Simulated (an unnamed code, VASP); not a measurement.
## C: VASP beside the unnamed code

```xyz
2
Lattice="0.0205 1.7706 1.7706 1.7706 0.0205 1.7706 1.7706 1.7706 0.0205" Properties=species:S:1:pos:R:3 pbc="T T T"
C     0.0007    0.0007    0.0007
C     0.8897    0.8897    0.8897
```

Change from the starting cell: strained cell.

Alike in both runs: functional PBEsol; k mesh 9 × 9 × 9; occupations gaussian, width 0.02 eV; no spin polarisation.

The unnamed code relaxed the structure, and its values are those at the end. VASP's run is a single point on that final structure, the one shown.

```csv
,VASP,unnamed code
version,VASP 6.6.1,unnamed code
potentials or method,"VASP PAW PBE potentials, release 64 (C)","scalar-relativistic, plane waves, PAW"
plane-wave cutoff (eV),600,600
valence electrons in the cell,8,8
```

The unnamed code gave:

- gap on the k mesh at the Fermi level (eV): 4.10
- least direct gap on the mesh (eV): 5.27
- pressure (GPa): 13.4
- rms of the force components (eV/Å): 0.000

Which values does VASP return?

gap on the k mesh at the Fermi level (eV): 4.09; least direct gap on the mesh (eV): 5.27; pressure (GPa): 14.0; rms of the force components (eV/Å): 0.004.

VASP's potentials were made for PBE, not for PBEsol, and the unnamed code warns of the same on its side. The unnamed code's warnings: stress scf threshold loose.

Time and hardware:

- unnamed code: 0.78 s of wall time on 4 threads of an Intel Xeon 6975P-C (Granite Rapids), started by `dft run input.yaml --threads 4 --pin off --max-ram 10240MiB --backend cpu --events-out ev --progress --plain --runs-dir out`.

Each time is that of a single run on a shared host, so it is rough. The unnamed code's time covers its whole relaxation, of 4 steps. The unnamed code was a development build. These times show the scale of the cost.
